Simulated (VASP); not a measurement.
A run of VASP 6.6.1 is set up as follows.

POSCAR

```
MnH2O2
1.0
    3.2500000000      0.0000000000      0.0000000000
   -1.6250000000      2.8145800000      0.0000000000
    0.0000000000      0.0000000000      4.4800000000
Mn H O
1 2 2
Direct
    0.0000000000      0.0000000000      0.0000000000
    0.3333333333      0.6666666667      0.4460000000
    0.6666666667      0.3333333333      0.5540000000
    0.3333333333      0.6666666667      0.2260000000
    0.6666666667      0.3333333333      0.7740000000
```

INCAR.step1

```
PREC = Accurate
ENCUT = 660
ISMEAR = -1
SIGMA = 0.1
LREAL = False
LASPH = True
NELM = 200
ISPIN = 2
MAGMOM = 5.2 0 0 0 0
LMAXMIX = 4
LDAU = True
LDAUTYPE = 2
LDAUL = 2 -1 -1
LDAUU = 6 0 0
LDAUJ = 0 0 0
NBANDS = 26
GGA = PE
ALGO = Normal
EDIFF = 1E-5
LWAVE = True
LCHARG = False
GGA_COMPAT = False
```

File INCAR.step2:

```
PREC = Accurate
ENCUT = 660
EDIFF = 1E-6
ISMEAR = -1
SIGMA = 0.1
LREAL = False
LASPH = True
NELM = 200
ALGO = Normal
ISIF = 2
LWAVE = False
LCHARG = False
ISPIN = 2
MAGMOM = 5.2 0 0 0 0
LORBIT = 11
LMAXMIX = 4
LDAU = True
LDAUTYPE = 2
LDAUL = 2 -1 -1
LDAUU = 6 0 0
LDAUJ = 0 0 0
LDAUPRINT = 1
METAGGA = R2SCAN
LMIXTAU = True
NBANDS = 26
ISTART = 1
GGA_COMPAT = False
```

KPOINTS

```
Automatic mesh
0
Gamma
  7 7 5
```

Potentials or basis: VASP PAW PBE potentials, release 64 (Mn_pv, H, O).

The run is started by

```console
$ cat potpaw_PBE.64/Mn_pv/POTCAR potpaw_PBE.64/H/POTCAR potpaw_PBE.64/O/POTCAR > POTCAR
$ cp INCAR.step1 INCAR
$ mpirun -np 1 vasp_std > vasp.out
$ cp INCAR.step2 INCAR
$ mpirun -np 1 vasp_std > vasp.out
```

Question: Predict the site moments.

Answer: Mn +4.71; H +0.01; O +0.04 μB.

Question: Estimate the net moment.

Answer: 5.00 μB per cell.

Forces on the atoms (eV/Å):
```
Mn   0.000  0.000  0.000
H    0.000  0.000 -0.884
H    0.000  0.000  0.884
O    0.000  0.000  2.011
O    0.000  0.000 -2.011
```

Caveat: the PAW data sets were made with another functional, which shifts forces and pressure a little; a cell with one magnetic atom can't hold antiferromagnetic order, which such compounds often take. The state reached can hang on the start; a lower one may exist.

The r2SCAN+U single point behind this (5 atoms in its input) took 5 min on one MPI rank of Intel Xeon 8259CL. The host was shared with other jobs, which can slow a run.
